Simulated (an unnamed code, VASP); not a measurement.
# One calculation of BaTe, two programs

The input INCAR:

```
ALGO = Normal
EDIFF = 1E-6
ENCUT = 520
GGA = CA
ISIF = 2
ISMEAR = 0
LASPH = T
LCHARG = T
LELF = T
LREAL = F
LVHAR = T
LWAVE = F
NBANDS = 24
NELM = 60
PREC = Accurate
SIGMA = 0.01
```

File KPOINTS:

```
k-points
0
Gamma
  6 6 4
```

The input POSCAR:

```
BaTe
1.0
    4.8953715718      0.0000000000      0.0000000000
   -2.4476857859      4.2395161422      0.0000000000
    0.0000000000      0.0000000000      8.5840689438
Ba Te
2 2
Direct
    0.0000000000      0.0000000000      0.0000000000
    0.0000000000      0.0000000000      0.5000000000
    0.3333333333      0.6666666667      0.2500000000
    0.6666666667      0.3333333333      0.7500000000
```

Input for the unnamed code:

```yaml
crystal:
  lattice:
    - [4.8953715718, 0.0, 0.0]
    - [-2.4476857859, 4.2395161422, 0.0]
    - [0.0, 0.0, 8.5840689438]
  atoms:
    - { symbol: Ba, position: [0.0, 0.0, 0.0] }
    - { symbol: Ba, position: [0.0, 0.0, 0.5] }
    - { symbol: Te, position: [0.3333333333, 0.6666666667, 0.25] }
    - { symbol: Te, position: [0.6666666667, 0.3333333333, 0.75] }
kpoints:
  mp_grid: { grid: [6, 6, 4] }
  band_path:
    path:
      - [0.0, 0.0, 0.0]
      - [0.5, 0.0, 0.0]
      - [0.3333333333, 0.3333333333, 0.0]
      - [0.0, 0.0, 0.5]
      - [0.5, 0.0, 0.5]
      - [0.3333333333, 0.3333333333, 0.5]
      - [0.0, 0.5, 0.0]
    npoints: 1
hamiltonian:
  xc: lda
scf:
  occupations: { method: fixed }
  n_extra_bands: 5
output:
  forces: true
  stress: true
  eigenvalues: true
  write_density: true
  write_potential: true
  elf: true
  volumetric_format: npy
```

Alike in both runs: task single point; functional LDA; k mesh 6 × 6 × 4; no spin polarisation.

```csv
,VASP,unnamed code
version,VASP 6.6.1,unnamed code
potentials or method,"VASP PAW LDA potentials, release 64 (Ba_sv, Te)","plane waves, PAW"
plane-wave cutoff (eV),520,420
occupations,"gaussian, width 0.01 eV",fixed
valence electrons in the cell,32,52
```

The unnamed code gave:

| Quantity | Value |
| --- | --- |
| gap on the k mesh at the Fermi level (eV) | 1.62 |
| pressure (GPa) | -2.4 |
| traceless stress, the component that is largest in VASP (GPa) | -0.15 |

Task: Which values does VASP return?

Result: gap on the k mesh at the Fermi level (eV): 1.53; pressure (GPa): -2.0; traceless stress, the component that is largest in VASP (GPa): -0.11.

LDA's correlation is that of Perdew and Zunger in VASP and of Perdew and Wang (1992) in the unnamed code. VASP's potentials hold 32 valence electrons a cell and the unnamed code's 52, so a difference there can come from the potentials and not from the codes.

Spin-orbit coupling is off throughout.

Run times:

|  | unnamed code | VASP |
| --- | --- | --- |
| wall time | 5.9 s | not given |
| run on | 2 threads | 1 core |
| processor | Intel Xeon at 2.7 GHz | Intel Xeon 6975P-C (Granite Rapids) |
| launch command | `dft run input.yaml --threads 2 --pin off --max-ram 2211MiB --backend cpu --events-out ev --progress --plain --runs-dir out` | `mpirun -np 1 vasp_std > vasp.out` |

Each time is that of a single run on a host shared with other jobs, which can slow it. A time includes anything else that the run computed. The unnamed code was a development build. These times show the scale of the cost.
